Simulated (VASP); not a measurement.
## Fe: single point with PBE

Crystal: Fe.

```
CELL_PARAMETERS angstrom
-1.43750 1.43750 1.43750
1.43750 -1.43750 1.43750
1.43750 1.43750 -1.43750
ATOMIC_POSITIONS crystal
Fe 0.00000 0.00000 0.00000
```

```
Program             : VASP 6.6.1
Task                : single point
Functional          : PBE
Potentials or basis : VASP PAW PBE potentials, release 64 (Fe)
Cutoff              : 600 eV
k mesh              : 5 × 5 × 5
Occupations         : gaussian, width 0.1 eV
Spin                : non-collinear spin, typed start, spin-orbit coupling
Starting moments    : [[0.0, 0.0, 2.2]] μB
```

| Property | Result |
| --- | --- |
| Pressure | -9.7 GPa |
| Net moment | 2.11 μB per cell |
| Valence electrons inside the program's atomic spheres | Fe 7.17 |

Stress tensor (GPa, compression positive):
```
-9.63  0.00  0.00
 0.00 -9.63  0.00
 0.00  0.00 -9.72
```

Moments on the atoms (μB; x, y, z):
```
Fe  0.00 0.00 2.11
```

Wall time 63 s on 1 thread of Intel(R) Xeon(R) Processor (Emerald Rapids), on a shared host, peak memory 0.16 GiB.

Caveat: the k points lie up to 0.62 Å⁻¹ apart.
